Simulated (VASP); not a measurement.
# Pd2PtS3 (P6/mmm) in VASP: further runs

The runs below take Pd2PtS3 through relaxation of cell and atoms, single point, with PBE.

Everything below comes from runs of VASP 6.6.1. Logs are shortened: lines on timing, memory, paths and dates and some standing lists are left out, and cuts for length are marked.

### Step 1. The cell of the first run

It takes space group P6/mmm (No. 191, hexagonal). Conventional cell: a = 4.740 Å, b = 4.740 Å, c = 4.872 Å, α = 90.00°, β = 90.00°, γ = 120.00°. Within 3.2 Å of Pd (site symmetry -6m2) lie 2 S at 2.44 Å and 3 Pd at 2.74 Å and 3 Pt at 2.74 Å. Within 3.2 Å of Pt (site symmetry 6/mmm) lie 2 S at 2.44 Å and 6 Pd at 2.74 Å. S (site symmetry -6m2) has 2 Pd at 2.44 Å and 6 S at 2.74 Å within 3.2 Å. Within 3.2 Å of S (site symmetry 6/mmm) lie 2 Pt at 2.44 Å and 6 S at 2.74 Å.

The cell was generated, and may not be a known phase.

### Step 2. Relaxation of cell and atoms, PBE

INCAR reads:

```
SYSTEM = Pd2PtS3
PREC     = Accurate       ! precision mode
ENCUT    = 600            ! plane-wave cutoff, eV
EDIFF    = 1E-7           ! SCF threshold, eV
ISMEAR   = 0              ! smearing method
SIGMA    = 0.1            ! smearing width, eV
LREAL    = .False.        ! projectors in reciprocal space
LASPH    = .True.         ! aspherical terms in the spheres
NELM     = 60             ! most SCF steps
ALGO     = Normal         ! electronic algorithm
ISIF     = 3              ! what is computed and relaxed
LWAVE    = .False.        ! write WAVECAR
LCHARG   = .False.        ! write CHGCAR
GGA      = PE             ! functional
IBRION   = 2              ! ionic algorithm
NSW      = 90             ! ionic steps
EDIFFG   = -0.04          ! ionic threshold
```

KPOINTS reads:

```
regular mesh
0
Gamma
  6 6 4
  0 0 0
```

POSCAR reads:

```
Pd2PtS3
1.0
    4.7404919895      0.0000000000      0.0000000000
   -2.3702459948      4.1053864894      0.0000000000
    0.0000000000      0.0000000000      4.8723793012
Pd Pt S
2 1 3
Direct
    0.3333333333      0.6666666667      0.5000000000
    0.6666666667      0.3333333333      0.5000000000
    0.0000000000      0.0000000000      0.5000000000
    0.3333333333      0.6666666667      0.0000000000
    0.6666666667      0.3333333333      0.0000000000
    0.0000000000      0.0000000000      0.0000000000
```

Potentials or basis: VASP PAW PBE potentials, release 64 (Pd, Pt, S).

Started as:

```
> cat potpaw_PBE.64/Pd/POTCAR potpaw_PBE.64/Pt/POTCAR potpaw_PBE.64/S/POTCAR > POTCAR
> mpirun -np 1 vasp_std > vasp.out
```

OUTCAR:

```text
SYSTEM = Pd2PtS3
   PREC = Accurate
   ENCUT = 600
   EDIFF = 1E-7
   ISMEAR = 0
   LREAL = .False.
   LASPH = .True.
   NELM = 60
   ISIF = 3
   GGA = PE
   IBRION = 2
   NSW = 90
   EDIFFG = -0.04

 ion  position               nearest neighbor table
   1  0.333  0.667  0.500-   4 2.44   4 2.44   2 2.74   3 2.74   2 2.74   3 2.74   3 2.74   2 2.74

   2  0.667  0.333  0.500-   5 2.44   5 2.44   1 2.74   3 2.74   1 2.74   3 2.74   3 2.74   1 2.74

   3  0.000  0.000  0.500-   6 2.44   6 2.44   1 2.74   2 2.74   2 2.74   1 2.74   2 2.74   1 2.74

   4  0.333  0.667  0.000-   1 2.44   1 2.44   5 2.74   6 2.74   5 2.74   6 2.74   6 2.74   5 2.74

   5  0.667  0.333  0.000-   2 2.44   2 2.44   4 2.74   6 2.74   4 2.74   6 2.74   6 2.74   4 2.74

   6  0.000  0.000  0.000-   3 2.44   3 2.44   5 2.74   4 2.74   5 2.74   4 2.74   5 2.74   4 2.74

  LATTYP: Found a hexagonal cell.
 ALAT       =     4.7404919895
 C/A-ratio  =     1.0278214396

  Lattice vectors:

 A1 = (   4.7404919895,   0.0000000000,   0.0000000000)
 A2 = (  -2.3702459948,   4.1053864894,   0.0000000000)
 A3 = (   0.0000000000,   0.0000000000,   4.8723793012)

Analysis of symmetry for initial positions (statically):
=====================================================================
 Subroutine PRICEL returns:
 Original cell was already a primitive cell.

 Routine SETGRP: Setting up the symmetry group for a
 hexagonal supercell.

 Subroutine GETGRP returns: Found 24 space group operations
 (whereof 24 operations were pure point group operations)
 out of a pool of 24 trial point group operations.

The static configuration has the point symmetry D_6h.

Analysis of symmetry for dynamics (positions and initial velocities):
=====================================================================
 Subroutine PRICEL returns:
 Original cell was already a primitive cell.

 Routine SETGRP: Setting up the symmetry group for a
 hexagonal supercell.

 Subroutine GETGRP returns: Found 24 space group operations
 (whereof 24 operations were pure point group operations)
 out of a pool of 24 trial point group operations.

The dynamic configuration has the point symmetry D_6h.

 Subroutine INISYM returns: Found 24 space group operations
 (whereof 24 operations are pure point group operations),
 and found     1 'primitive' translations

----------------------------------------------------------------------------------------

                                     Primitive cell

  volume of cell :      94.8241

  direct lattice vectors                    reciprocal lattice vectors
     4.740491989  0.000000000  0.000000000     0.210948569  0.121791213  0.000000000
    -2.370245995  4.105386489  0.000000000     0.000000000  0.243582426  0.000000000
     0.000000000  0.000000000  4.872379301     0.000000000  0.000000000  0.205238537

  length of vectors
     4.740491989  4.740491990  4.872379301     0.243582426  0.243582426  0.205238537

  position of ions in fractional coordinates (direct lattice)
     0.333333333  0.666666667  0.500000000
     0.666666667  0.333333333  0.500000000
     0.000000000  0.000000000  0.500000000
     0.333333333  0.666666667  0.000000000
     0.666666667  0.333333333  0.000000000
     0.000000000  0.000000000  0.000000000

  ion indices of the primitive-cell ions
   primitive index   ion index
                 1           1
                 2           2
                 3           3
                 4           4
                 5           5
                 6           6

----------------------------------------------------------------------------------------

 KPOINTS: regular mesh

Automatic generation of k-mesh.
 Grid dimensions read from file:
 generate k-points for:    6    6    4

 Generating k-lattice:

  Cartesian coordinates                     Fractional coordinates (reciprocal lattice)
     0.035158095  0.020298535  0.000000000     0.166666667  0.000000000  0.000000000
     0.000000000  0.040597071  0.000000000     0.000000000  0.166666667  0.000000000
     0.000000000  0.000000000  0.051309634     0.000000000  0.000000000  0.250000000

  Length of vectors
     0.040597071  0.040597071  0.051309634

  Shift w.r.t. Gamma in fractional coordinates (k-lattice)
     0.000000000  0.000000000  0.000000000

 Subroutine IBZKPT returns following result:
 ===========================================

 Found     21 irreducible k-points:

 Following reciprocal coordinates:
            Coordinates               Weight
  0.000000  0.000000  0.000000      1.000000
  0.166667 -0.000000  0.000000      6.000000
  0.333333  0.000000  0.000000      6.000000
  0.500000  0.000000  0.000000      3.000000
  0.166667  0.166667  0.000000      6.000000
  0.333333  0.166667  0.000000     12.000000
[... 13 lines left out ...]
  0.333333  0.166667  0.500000     12.000000
  0.333333  0.333333  0.500000      2.000000
   k-points           NKPTS =     21   k-points in BZ     NKDIM =     21   number of bands    NBANDS=     28
   number of dos      NEDOS =    301   number of ions     NIONS =      6
   total plane-waves  NPLWV =  64000
   dimension x,y,z NGX =    40 NGY =   40 NGZ =   40
   dimension x,y,z NGXF=    80 NGYF=   80 NGZF=   80
   ions per type =               2   1   3
   NGX,Y,Z   is equivalent  to a cutoff of  14.03, 14.03, 13.65 a.u.
   NGXF,Y,Z  is equivalent  to a cutoff of  28.06, 28.06, 27.30 a.u.
 SYSTEM =  Pd2PtS3
   PREC   = accura    normal or accurate (medium, high low for compatibility)
   ISTART =      0    job   : 0-new  1-cont  2-samecut
   ICHARG =      2    charge: 1-file 2-atom 10-const
   ISPIN  =      1    spin polarized calculation?
   LNONCOLLINEAR =      F non collinear calculations
   LSORBIT =      F    spin-orbit coupling
   LASPH  =      T    aspherical Exc in radial PAW
   ENCUT  =  600.0 eV  44.10 Ry    6.64 a.u.   9.47  9.47  9.73*2*pi/ulx,y,z
   NELM   =     60;   NELMIN=  2; NELMDL= -5     # of ELM steps
   EDIFF  = 0.1E-06   stopping-criterion for ELM
   LREAL  =      F    real-space projection
   EDIFFG = -.4E-01   stopping-criterion for IOM
   NSW    =     90    number of steps for IOM
   IBRION =      2    ionic relax: 0-MD 1-quasi-New 2-CG
   NFREE  =      1    steps in history (QN), initial steepest desc. (CG)
   ISIF   =      3    stress and relaxation
   ISYM   =      2    0-nonsym 1-usesym 2-fastsym
   POTIM  = 0.5000    time-step for ionic-motion
   TEBEG  =    0.0;   TEEND  =   0.0 temperature during run
   PSTRESS=    0.0 pullay stress
   NELECT =      48.0000    total number of electrons
   NUPDOWN=      -1.0000    fix difference up-down
   EMIN   =  10.00;   EMAX   =-10.00  energy-range for DOS
   EFERMI =   0.00;   METHOD = LEGACY
   ISMEAR =     0;   SIGMA  =   0.10  broadening in eV -4-tet -1-fermi 0-gaus
   EFERMI_NEDOS =   21; number of points for ismear=-14 and -15
   IALGO  =     38    algorithm
   IMIX   =      4    mixing-type and parameters
     AMIX     =   0.40;   BMIX     =  1.00
     AMIX_MAG =   1.60;   BMIX_MAG =  1.00
  volume/ion in A,a.u.               =      15.80       106.65
  Fermi-wavevector in a.u.,A,eV,Ry     =   1.304715  2.465554 23.160950  1.702282
  Thomas-Fermi vector in A             =   2.435632
   LORBIT       =      0    0 simple, 1 ext, 2 COOP (PROOUT), +10 PAW based schemes
   GGA     = PE    functional components
   LHFCALC =     F    Hartree Fock is set to
   AEXX    =    0.0000 exact exchange contribution
   IVDW    =     0    specifies the selected vdW correction
   LEPSILON=     F    determine dielectric tensor
   LRPA    =     F    only Hartree local field effects (RPA)
 conjugate gradient relaxation of ions
 non-spin polarized calculation
 Gauss-broadening in eV      SIGMA  =   0.10
  energy-cutoff  :      600.00
  volume of cell :       94.82
 maximum number of plane-waves:      3199
 NGX is ok and might be reduce to    40

--------------------------------------- Ionic step        1  -------------------------------------------

 number of electron      48.0000004 magnetization

 Free energy of the ion-electron system (eV)
  ---------------------------------------------------
  ext. energy  EPLUGINS =         0.00000000
  ---------------------------------------------------
  free energy    TOTEN  =       -27.40049041 eV

  energy without entropy =      -27.37513758  energy(sigma->0) =      -27.38781399

------------------------ aborting loop because EDIFF is reached ----------------------------------------

  FORCE on cell =-STRESS in cart. coord.  units (eV):
  Direction    XX          YY          ZZ          XY          YZ          ZX
  --------------------------------------------------------------------------------------
  -------------------------------------------------------------------------------------
  Total        3.5423998      3.5423998     -7.1247671     -0.0000000      0.0000000      0.0000000
  in kB       59.8535070     59.8535070   -120.3823167     -0.0000000      0.0000000      0.0000000
  external PRESSURE =      -0.2251009 kB  Pullay stress =       0.0000000 kB
[... 145 lines left out ...]
  energy  without entropy=      -27.6629358937  energy(sigma->0) =      -27.66768847

--------------------------------------- Ionic step        5  -------------------------------------------

 number of electron      48.0000000 magnetization

 Free energy of the ion-electron system (eV)
  ---------------------------------------------------
  ext. energy  EPLUGINS =         0.00000000
  ---------------------------------------------------
  free energy    TOTEN  =       -27.67907967 eV

  energy without entropy =      -27.66902724  energy(sigma->0) =      -27.67405346

 E-fermi :   8.4126     XC(G=0): -11.8352

 val. band max:        8.3940491346   @ k =   0.5000   0.0000   0.0000
 cond. band min:       8.4147924985   @ k =   0.1667   0.1667   0.0000
 fundamental gap:      0.0207433639
 Fermi energy:         8.4126492558

 k-point     1 :       0.0000    0.0000    0.0000
  band No.  band energies     occupation
      1      -7.3755      2.00000
      2      -4.0750      2.00000
      3      -3.8065      2.00000
      4       2.7215      2.00000
      5       2.8510      2.00000
      6       3.3251      2.00000
[... 673 lines left out ...]
  FREE ENERGIE OF THE ION-ELECTRON SYSTEM (eV)
  ---------------------------------------------------
  free  energy   TOTEN  =       -27.6790796739 eV

  energy  without entropy=      -27.6690272393  energy(sigma->0) =      -27.67405346

 reached required accuracy - stopping structural energy minimisation
```

Wall time 3.7 min (1 thread of AMD EPYC 7R13 (Zen 3), shared host); peak memory 0.27 GiB.

What came out:

```yaml
Free_energy: -27.6791 eV
Relaxed_volume: 16.12 Å³/atom
Relaxed_cell: a = 4.889 Å, b = 4.889 Å, c = 4.672 Å, α = 90.00°, β = 90.00°, γ = 120.00°
Space_group_after_relaxing_to_0.1_Å: P6/mmm (No. 191)
Energy_gained_by_relaxing: 46.4 meV/atom
Ionic_steps: 5
Pressure_after_relaxing: -0.1 GPa
```

The path:
```
step  energy change (eV)  largest force (eV/Å)  pressure (GPa)  volume (Å³)
   1              0.0000                0.0000           -0.02        94.82
   2             -0.2357                0.0000            4.06        94.56
   3             -0.2622                0.0000            2.62        94.66
   4             -0.2720                0.0000           -1.64        98.07
   5             -0.2786                0.0000           -0.06        96.71
```

Final structure:
```yaml
crystal:
  lattice:
    - [4.88889, 0.00000, 0.00000]
    - [-2.44444, 4.23390, 0.00000]
    - [0.00000, 0.00000, 4.67225]
  atoms:
    - { symbol: Pd, position: [0.33333, 0.66667, 0.50000] }
    - { symbol: Pd, position: [0.66667, 0.33333, 0.50000] }
    - { symbol: Pt, position: [0.00000, 0.00000, 0.50000] }
    - { symbol: S, position: [0.33333, 0.66667, 0.00000] }
    - { symbol: S, position: [0.66667, 0.33333, 0.00000] }
    - { symbol: S, position: [0.00000, 0.00000, 0.00000] }
```

Levels at points of the mesh, in eV from the Fermi level:
| k point | band 20 | band 21 | band 22 | band 23 | band 24 | band 25 | band 26 | band 27 |
| --- | --- | --- | --- | --- | --- | --- | --- | --- |
| (0.00, 0.00, 0.00) | -2.38 | -2.36 | -1.76 | -1.76 | -1.73 | -1.49 | -1.23 | 2.09 |
| (0.50, 0.00, 0.00) | -2.14 | -1.46 | -1.29 | -0.93 | -0.35 | -0.33 | -0.16 | -0.02 |
| (0.00, 0.00, 0.50) | -1.69 | -1.69 | -1.44 | -1.44 | 1.58 | 1.85 | 2.77 | 2.77 |
| (0.50, 0.00, 0.50) | -1.07 | -0.88 | -0.84 | -0.26 | 0.64 | 0.84 | 0.96 | 1.07 |

Caveat: the highest band is partly filled, so the run has too few bands; spin-orbit coupling is left out, which moves the levels of the heavy elements.

### Step 3. Single point, PBE

This run uses another cell than the first one, of 16.15 Å³/atom.

INCAR reads:

```
SYSTEM = Pd2PtS3
PREC     = Accurate       ! precision mode
ENCUT    = 520            ! plane-wave cutoff, eV
EDIFF    = 1E-6           ! SCF threshold, eV
ISMEAR   = 0              ! smearing method
SIGMA    = 0.1            ! smearing width, eV
LREAL    = .False.        ! projectors in reciprocal space
LASPH    = .True.         ! aspherical terms in the spheres
NELM     = 60             ! most SCF steps
ALGO     = Normal         ! electronic algorithm
ISIF     = 2              ! what is computed and relaxed
LWAVE    = .False.        ! write WAVECAR
LCHARG   = .False.        ! write CHGCAR
GGA      = PE             ! functional
NBANDS   = 33             ! bands
```

KPOINTS reads:

```
regular mesh
0
Gamma
  12 12 8
  0 0 0
```

Edit POSCAR of step 2 so:

```diff
@@ -2,5 +2,5 @@
 1.0
-    4.7404919895      0.0000000000      0.0000000000
-   -2.3702459948      4.1053864894      0.0000000000
-    0.0000000000      0.0000000000      4.8723793012
+    4.8905821040      0.0000000000      0.0000000000
+   -2.4452910520      4.2353683413      0.0000000000
+    0.0000000000      0.0000000000      4.6776947764
 Pd Pt S
```

Potentials or basis: VASP PAW PBE potentials, release 64 (Pd, Pt, S).

Started as:

```
> cat potpaw_PBE.64/Pd/POTCAR potpaw_PBE.64/Pt/POTCAR potpaw_PBE.64/S/POTCAR > POTCAR
> mpirun -np 1 vasp_std > vasp.out
```

Wall time 3.9 min (1 thread of AMD EPYC 7R13 (Zen 3), shared host); peak memory 0.38 GiB.

Results (log left out):

| Item | Value |
| --- | --- |
| Free energy | -27.5037 eV |
| Pressure | -0.2 GPa |
| Band gap on the k mesh | zero (bands 24 and 25 overlap by 3.09 eV) |

Stress tensor (GPa, compression positive):
```
-0.22  0.00  0.00
 0.00 -0.22  0.00
 0.00  0.00 -0.05
```

Levels at points of the mesh, in eV from the Fermi level:
| k point | band 21 | band 22 | band 23 | band 24 | band 25 | band 26 | band 27 | band 28 |
| --- | --- | --- | --- | --- | --- | --- | --- | --- |
| (0.00, 0.00, 0.00) | -2.21 | -1.56 | -1.56 | -1.49 | -1.29 | -1.15 | 2.16 | 2.16 |
| (0.50, 0.00, 0.00) | -1.27 | -1.09 | -0.82 | -0.28 | -0.19 | -0.02 | 0.06 | 0.11 |
| (0.00, 0.00, 0.50) | -1.51 | -1.35 | -1.35 | 1.78 | 2.00 | 2.84 | 2.84 | 5.03 |
| (0.50, 0.00, 0.50) | -0.78 | -0.67 | -0.07 | 0.76 | 0.91 | 1.11 | 1.15 | 2.11 |

Caveat: spin-orbit coupling is left out, which moves the levels of the heavy elements.

### Step 4. Single point, PBE, collinear spin

This run uses another cell than the first one, of 23.67 Å³/atom.

INCAR reads:

```
SYSTEM = Pd2PtS3
ALGO = Normal
EDIFF = 1E-6
ENCUT = 520
GGA = PE
ISIF = 2
ISMEAR = 0
ISPIN = 2
LASPH = .True.
LCHARG = .False.
LMAXMIX = 4
LORBIT = 11
LREAL = .False.
LWAVE = .False.
MAGMOM = 1 1 1 0 0 0
NBANDS = 37
NELM = 150
PREC = Accurate
SIGMA = 0.1
```

KPOINTS reads:

```
k-points
0
Gamma
  6 6 2
  0 0 0
```

POSCAR reads:

```
Pd2PtS3
1.0
    4.5214365700      0.0000000000      0.0000000000
   -2.2607182800      3.9156789300      0.0000000000
    0.0000000000      0.0000000000      8.0227594500
Pd Pt S
2 1 3
Direct
    0.3333333300      0.6666666700      0.5000000000
    0.6666666700      0.3333333300      0.5000000000
    0.0000000000      0.0000000000      0.5000000000
    0.3333333300      0.6666666700      0.0000000000
    0.6666666700      0.3333333300      0.0000000000
    0.0000000000      0.0000000000      0.0000000000
```

Started as:

```
> cat potpaw_PBE.64/Pd/POTCAR potpaw_PBE.64/Pt/POTCAR potpaw_PBE.64/S/POTCAR > POTCAR
> mpirun -np 1 vasp_std > vasp.out
```

Run time: 3.2 min. Hardware: 1 thread of AMD EPYC 7R13 (Zen 3), shared host; peak memory 0.36 GiB.

It converged, with:

```
Free energy                                           : -23.0334 eV
Pressure                                              : -1.9 GPa
Band gap on the k mesh                                : zero (filled and empty bands overlap)
Net moment                                            : 0.01 μB per cell
Valence electrons inside the program's atomic spheres : Pd 9.38; Pt 9.13; S 3.48
```

Stress tensor (GPa, compression positive):
```
-2.17  0.00  0.00
 0.00 -2.17  0.00
 0.00  0.00 -1.43
```

Levels at points of the mesh, in eV from the Fermi level:
Spin up:
| k point | band 19 | band 20 | band 21 | band 22 | band 23 | band 24 | band 25 | band 26 | band 27 | band 28 |
| --- | --- | --- | --- | --- | --- | --- | --- | --- | --- | --- |
| (0.00, 0.00, 0.00) | -2.25 | -1.89 | -0.61 | -0.35 | 0.16 | 0.16 | 0.28 | 0.28 | 2.61 | 4.80 |
| (0.50, 0.00, 0.00) | -0.65 | -0.51 | -0.49 | -0.35 | -0.32 | 0.31 | 0.41 | 0.97 | 0.97 | 1.07 |
| (0.00, 0.00, 0.50) | -2.25 | -1.51 | -0.67 | -0.45 | 0.16 | 0.16 | 0.36 | 0.41 | 1.69 | 4.80 |
| (0.50, 0.00, 0.50) | -0.68 | -0.65 | -0.51 | -0.32 | -0.05 | 0.46 | 0.47 | 0.97 | 0.97 | 1.07 |
Spin down:
```
           k point  band 19  band 20  band 21  band 22  band 23  band 24  band 25  band 26  band 27  band 28
(0.00, 0.00, 0.00)    -2.25    -1.89    -0.61    -0.34     0.16     0.16     0.29     0.29     2.61     4.81
(0.50, 0.00, 0.00)    -0.65    -0.51    -0.49    -0.35    -0.32     0.31     0.41     0.97     0.97     1.07
(0.00, 0.00, 0.50)    -2.25    -1.50    -0.66    -0.45     0.16     0.16     0.36     0.42     1.69     4.81
(0.50, 0.00, 0.50)    -0.68    -0.65    -0.51    -0.32    -0.04     0.46     0.47     0.97     0.97     1.07
```

Caveat: the k points lie up to 0.39 Å⁻¹ apart, too coarse for converged energies and pressures of a metal; spin-orbit coupling is left out, which moves the levels of the heavy elements.

### Step 5. Summary

```csv
task,spin,cell,k mesh,cutoff (eV),gap on the mesh (eV),pressure (GPa)
relaxation of cell and atoms,off,"relaxed from a = 4.740, b = 4.740, c = 4.872 Å, angles 90.0, 90.0, 120.0°, 6 atoms",6 × 6 × 4,600,-,-0.1
single point,off,"a = 4.891, b = 4.891, c = 4.678 Å, angles 90.0, 90.0, 120.0°, 6 atoms",12 × 12 × 8,520,none,-0.2
single point,collinear,"a = 4.521, b = 4.521, c = 8.023 Å, angles 90.0, 90.0, 120.0°, 6 atoms",6 × 6 × 2,520,none,-1.9
```

Alike in all rows: level PBE; potentials or basis VASP PAW PBE potentials, release 64 (Pd, Pt, S); smearing gaussian 0.1 eV.

Caveats: some runs use coarse meshes; spin-orbit coupling is left out, which moves the levels of the heavy elements; the highest band is partly filled, so the run has too few bands (at least some runs).

Absolute energies hang on the potentials; compare differences alone.
